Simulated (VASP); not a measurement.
Wanted: the native input for a VASP 6.6.1 run.

```yaml
Task: single point
Functional: r2SCAN
Potentials_or_basis: VASP PAW PBE potentials, release 64 (Li_sv)
Cutoff: 830 eV
k_mesh: 14 × 14 × 14
Occupations: gaussian, width 0.05 eV
Spin: no spin polarisation
Dipole_correction: no
Further_INCAR_settings: ALGO = Normal; EDIFF = 1e-06; NBANDS = 8
```

Crystal: Li.

```
Li
1.0
    -1.74500    1.74500    1.74500
     1.74500   -1.74500    1.74500
     1.74500    1.74500   -1.74500
Li
1
Direct
  0.00000 0.00000 0.00000
```

The input as run:

POSCAR

```
Li
1.0
   -1.7450006979      1.7450006979      1.7450006979
    1.7450006979     -1.7450006979      1.7450006979
    1.7450006979      1.7450006979     -1.7450006979
Li
1
Direct
    0.0000000000      0.0000000000      0.0000000000
```

INCAR.step1

```
SYSTEM = Li
PREC     = Accurate       ! precision mode
ENCUT    = 830            ! plane-wave cutoff, eV
ISMEAR   = 0              ! smearing method
SIGMA    = 0.05           ! smearing width, eV
LREAL    = .FALSE.        ! projectors in reciprocal space
LASPH    = .TRUE.         ! aspherical terms in the spheres
NELM     = 120            ! most SCF steps
NBANDS   = 8              ! bands
GGA      = PE             ! functional
ALGO     = Normal         ! electronic algorithm
EDIFF    = 1E-5           ! SCF threshold, eV
LWAVE    = .TRUE.         ! write WAVECAR
LCHARG   = .FALSE.        ! write CHGCAR
GGA_COMPAT= .FALSE.
```

INCAR.step2

```
SYSTEM = Li
PREC     = Accurate       ! precision mode
ENCUT    = 830            ! plane-wave cutoff, eV
EDIFF    = 1E-6           ! SCF threshold, eV
ISMEAR   = 0              ! smearing method
SIGMA    = 0.05           ! smearing width, eV
LREAL    = .FALSE.        ! projectors in reciprocal space
LASPH    = .TRUE.         ! aspherical terms in the spheres
NELM     = 120            ! most SCF steps
ALGO     = Normal         ! electronic algorithm
ISIF     = 2              ! what is computed and relaxed
LWAVE    = .FALSE.        ! write WAVECAR
LCHARG   = .FALSE.        ! write CHGCAR
METAGGA  = R2SCAN         ! meta-GGA
LMIXTAU  = .TRUE.       
NBANDS   = 8              ! bands
ISTART   = 1            
GGA_COMPAT= .FALSE.
```

KPOINTS

```
Automatic mesh
0
G
  14 14 14
  0 0 0
```

Potentials or basis: VASP PAW PBE potentials, release 64 (Li_sv).

Run with:

```sh
$ cat potpaw_PBE.64/Li_sv/POTCAR > POTCAR
$ cp INCAR.step1 INCAR
$ mpirun -np 1 vasp_std > vasp.out
$ cp INCAR.step2 INCAR
$ mpirun -np 1 vasp_std > vasp.out
```

It gave:

The pressure is -0.2 GPa and the band gap on the k mesh is zero (an odd number of electrons rules out a gap without spin polarisation).

Caveat: the PAW data sets were made with another functional, which shifts forces and pressure a little.

It took 3.6 min on 1 thread of Intel(R) Xeon(R) Processor (Emerald Rapids) (shared host), peak memory 0.17 GiB.
